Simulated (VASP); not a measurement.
Input of a VASP 6.6.1 run:

File INCAR:

```
SYSTEM = NaH20BrO10
PREC = Accurate
ENCUT = 520
EDIFF = 1E-6
ISMEAR = -1
SIGMA = 0.05
LREAL = Auto
LASPH = .True.
NELM = 120
ALGO = Normal
ISIF = 2
LWAVE = .False.
LCHARG = .True.
GGA = CA
LELF = .True.
LVHAR = .True.
NBANDS = 69
GGA_COMPAT = .False.
```

KPOINTS

```
Automatic mesh
0
Gamma
  1 1 1
  0 0 0
```

Contents of POSCAR:

```
NaH20BrO10
1.0
    7.6471670000      0.0000000000      0.0000000000
    0.0000000000      7.6471670000      0.0000000000
    0.0000000000      0.0000000000      7.6471670000
O H Na Br
10 20 1 1
Direct
    0.4372076613      0.7454656084     -0.0087614145
    0.3732231819      0.2142623536      0.3969313080
    0.1149576046      0.6465270080      0.2480657216
    0.9743085250      0.6070352589      0.7274327865
    0.1117538037     -0.0183205101      0.5203757156
    0.8316020822      0.0829326730      0.6826711121
    0.9787807694      0.3091471652     -0.0266634690
    0.2623324429      0.5445415276      0.5339755232
    0.4688141373      0.4572935311      0.8149030876
    0.4290477768      1.1280255812      1.0513566658
    0.5363685663      0.8169169053     -0.0299588070
    0.4152387414      0.6502146481     -0.1032277705
    0.3191770233      0.3400867275      0.4187694606
    0.2945927557      0.1670422524      0.3098402323
    0.1614715620      0.6798203832      0.1254713020
    0.0512346598      0.7597323296      0.2694592651
    0.9666586332      0.4843100720      0.7639561160
    0.9119063308      0.6879933445      0.8033824814
    0.1659699599      0.0783427379      0.4787132280
   -0.0118344480      0.0095329421      0.5580759515
    0.7998779156     -0.0184382007      0.7699191086
    0.7143691252      0.1062877272      0.6471416147
    0.9015364775      0.2663993084     -0.1318004432
    0.9053287315      0.3816707547      0.0487239261
    0.2362312736      0.6002222784      0.4133164609
    0.1506963298      0.6211581361      0.5978161586
    0.4135256887      0.4621842311      0.7071376890
    0.5820848427      0.5089728000      0.8143146344
    0.5076128192      1.1987707343      1.0992959877
    0.4707494946      1.0189786623      1.0344745969
    0.2311705760      0.2825752334      0.9352875385
    0.8087700975      0.8758668406      1.0160494730
```

Potentials or basis: VASP PAW LDA potentials, release 64 (O, H, Na_pv, Br).

The run is started by

```sh
$ cat potpaw_LDA.64/O/POTCAR potpaw_LDA.64/H/POTCAR potpaw_LDA.64/Na_pv/POTCAR potpaw_LDA.64/Br/POTCAR > POTCAR
$ mpirun -np 1 vasp_gam > vasp.out
```

(1) Predict the band gap on the k mesh.

(2) What does it give for the largest force?

(3) Predict the pressure.

Results:

(1) 3.15 eV.

(2) 6.158 eV/Å.

(3) 0.8 GPa.

Caveat: the k points lie up to 0.82 Å⁻¹ apart; the atoms stand as in a frame of molecular dynamics.

Run time: the LDA single point behind this (32 atoms in its input) needed 84 s of wall time on one MPI rank of Intel Xeon 8481C. The host was shared with other jobs.
